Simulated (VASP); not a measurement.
BeAg: single point with PBE

Crystal: BeAg.

```
CELL_PARAMETERS angstrom
3.06757 0.00000 0.00000
0.00000 3.06757 0.00000
0.00000 0.00000 3.06757
ATOMIC_POSITIONS crystal
Ag 0.00000 0.00000 0.00000
Be 0.50000 0.50000 0.50000
```

```yaml
Program: VASP 6.6.1
Task: single point
Functional: PBE
Potentials_or_basis: VASP PAW PBE potentials, release 64 (Ag, Be)
Cutoff: 600 eV
k_mesh: 6 × 6 × 6
Occupations: gaussian, width 0.05 eV
Spin: no spin polarisation
Dipole_correction: no
Further_INCAR_settings: ALGO = Normal; EDIFF = 1e-06; NBANDS = 14
```

* Pressure: -11.0 GPa
* Band gap on the k mesh: zero (an odd number of electrons rules out a gap without spin polarisation)

Levels at points of the mesh, in eV from the Fermi level:
```csv
k point,band 2,band 3,band 4,band 5,band 6,band 7,band 8,band 9,band 10,band 11
"(0.00, 0.00, 0.00)",-5.97,-5.97,-4.36,-4.36,-4.36,4.26,4.26,4.26,11.16,11.16
"(0.50, 0.00, 0.00)",-5.74,-5.07,-5.07,-4.56,-4.29,-2.39,7.63,7.63,10.56,11.82
"(0.50, 0.50, 0.00)",-5.54,-4.84,-4.84,-3.78,-1.80,-1.80,2.38,2.59,7.35,13.16
"(0.50, 0.50, 0.50)",-6.31,-6.31,-3.75,-3.75,3.10,3.92,3.92,3.92,4.03,4.03
```

Wall time 8 s on 1 thread of Intel(R) Xeon(R) Processor (Emerald Rapids) (shared host), peak memory 0.16 GiB.

Caveat: the cell stands under tension.
